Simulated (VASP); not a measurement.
Write the native input for VASP 6.6.1 that does the following.

```
Task                   : single point
Functional             : PBE
Potentials or basis    : VASP PAW PBE potentials, release 64 (Ho_3, Sb, N), 4f in core
Cutoff                 : 600 eV
k mesh                 : 10 × 10 × 10
Occupations            : gaussian, width 0.1 eV
Spin                   : no spin polarisation
Dipole correction      : no
Further INCAR settings : ALGO = Normal; EDIFF = 1e-06; NBANDS = 24
```

The structure of Ho2Sb2N lies in POSCAR:

```
Ho2Sb2N
1.0
   -1.6716877308      3.8940313097      4.4649350724
    1.6716877308     -3.8940313097      4.4649350724
    1.6716877308      3.8940313097     -4.4649350724
Ho Sb N
2 2 1
Direct
    0.7993888655      0.5000000000      0.2993888655
    0.2006111345      0.5000000000      0.7006111345
    0.3281599637      0.8281599637      0.5000000000
    0.6718400363      0.1718400363      0.5000000000
    0.0000000000      0.0000000000      0.0000000000
```

The cell was generated, and may not be a known phase.

One way to write it, as run:

INCAR

```
  PREC = Accurate
  ENCUT = 600
  EDIFF = 1E-6
  ISMEAR = 0
  SIGMA = 0.1
  LREAL = False
  LASPH = True
  NELM = 200
  ALGO = Normal
  ISIF = 2
  LWAVE = False
  LCHARG = False
  GGA = PE
  NBANDS = 24
  GGA_COMPAT = False
  LMAXMIX = 6
```

KPOINTS

```
regular mesh
0
Gamma
  10 10 10
```

Potentials or basis: VASP PAW PBE potentials, release 64 (Ho_3, Sb, N), 4f in core.

Run with:

```bash
$ cat potpaw_PBE.64/Ho_3/POTCAR potpaw_PBE.64/Sb/POTCAR potpaw_PBE.64/N/POTCAR > POTCAR
$ mpirun -np 1 vasp_std > vasp.out
```

It gave:

The pressure is 0.5 GPa. The largest force is 0.061 eV/Å and the band gap on the k mesh is zero (an odd number of electrons rules out a gap without spin polarisation).

Caveat: spin-orbit coupling is left out, which moves the levels of the heavy elements; the 4f electrons are frozen in the core, so they carry no moment and show no levels; an odd number of electrons without spin polarisation forces a metal; a magnetic or distorted state may lie lower; the run has no spin polarisation.

Wall time 10 min on 1 thread of Intel(R) Xeon(R) 6975P-C (Granite Rapids), on a shared host, peak memory 0.76 GiB.
